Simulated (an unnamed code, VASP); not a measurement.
# KNaHCl: VASP beside the unnamed code

```xyz
4
Lattice="3.9694 0.0000 0.0000 -1.9847 3.4376 0.0000 0.0000 0.0000 6.9211" Properties=species:S:1:pos:R:3 pbc="T T T"
K     1.9847    1.1459    2.3230
Na    0.0000    2.2918   -0.8108
H     0.0000    0.0000    7.6200
Cl    0.0000    0.0000    4.4075
```

Change from the starting cell: species swapped into the BaGaSnH type (P3m1, No. 156).

Alike in both runs: functional PBE; k mesh 4 × 4 × 3; occupations gaussian, width 0.15 eV; no spin polarisation.

The unnamed code relaxed the structure, and its values are those at the end. VASP's run is a single point on that final structure, the one shown.

|  | VASP | unnamed code |
| --- | --- | --- |
| version | VASP 6.6.1 | unnamed code |
| potentials or method | VASP PAW PBE potentials, release 64 (K_sv, Na_pv, H, Cl), cutoff 500 eV | scalar-relativistic, plane waves, PAW |
| valence electrons in the cell | 24 | 26 |

```tsv
	VASP	unnamed code	unnamed code less VASP
gap on the k mesh at the Fermi level (eV)	3.80	3.80	+0.001
least direct gap on the mesh (eV)	3.82	3.82	0.000
pressure (GPa)	0.0	0.1	+0.03
rms of the force components (eV/Å)	0.018	0.018	+0.0004
```

VASP's potentials hold 24 valence electrons a cell and the unnamed code's 26, so a difference there can come from the potentials and not from the codes.

The k mesh is coarse, so the values compare programs but aren't converged.

Time and hardware:

- unnamed code: 26 s of wall time on 1 thread of an Arm Neoverse V1, started by `dft run input.yaml --threads 1 --pin off --max-ram 2560MiB --backend cpu --events-out ev --progress --plain --runs-dir out`.

Each time is that of a single run on a shared host, so it is rough. The unnamed code's time covers its whole relaxation, of 11 steps. The unnamed code was a development build. These times show the scale of the cost.
